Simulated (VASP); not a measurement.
A run of VASP 6.6.1 is set up as follows.

File INCAR:

```
  PREC = Accurate
  ENCUT = 690
  EDIFF = 1E-7
  ISMEAR = -1
  SIGMA = 0.1
  LREAL = F
  LASPH = T
  NELM = 200
  ALGO = Normal
  ISIF = 3
  LWAVE = F
  LCHARG = F
  ISPIN = 2
  MAGMOM = 2.5 2.5
  LORBIT = 11
  LMAXMIX = 4
  GGA = RE
  IVDW = 12
  IBRION = 2
  NSW = 80
  EDIFFG = -0.01
  GGA_COMPAT = F
  NELMIN = 4
```

The input KPOINTS:

```
regular mesh
0
Gamma
  12 12 7
```

Contents of POSCAR:

```
Co
1.0
    2.5074000000      0.0000000000      0.0000000000
   -1.2537000000      2.1714700000      0.0000000000
    0.0000000000      0.0000000000      4.0699000000
Co
2
Direct
    0.3333333333      0.6666666667      0.2500000000
    0.6666666667      0.3333333333      0.7500000000
```

Potentials or basis: VASP PAW PBE potentials, release 64 (Co_sv).

Command:

```bash
$ cat potpaw_PBE.64/Co_sv/POTCAR > POTCAR
$ mpirun -np 1 vasp_std > vasp.out
```

Question: Predict the space group after relaxing (to 0.1 Å).

Answer: P6_3/mmc (No. 194).

Question: Estimate the site moments.

Answer: Co +1.66 μB.

Step by step:
| step | energy change (eV) | largest force (eV/Å) | pressure (GPa) | volume (Å³) |
| --- | --- | --- | --- | --- |
| 1 | 0.0000 | 0.0000 | -12.73 | 22.16 |
| 2 | 0.0238 | 0.0000 | 19.27 | 19.45 |
| 3 | -0.0549 | 0.0000 | -0.16 | 20.87 |
| 4 | -0.0549 | 0.0000 | 0.11 | 20.84 |
| 5 | -0.0550 | 0.0000 | 0.12 | 20.84 |

Caveat: the PAW data sets were made with another functional, which shifts forces and pressure a little.

The revPBE+D3(BJ) cell relaxation behind this (2 atoms in its input) took 8.1 min of wall time on one MPI rank of Intel Xeon 6975P-C (Granite Rapids). The host was shared with other jobs.
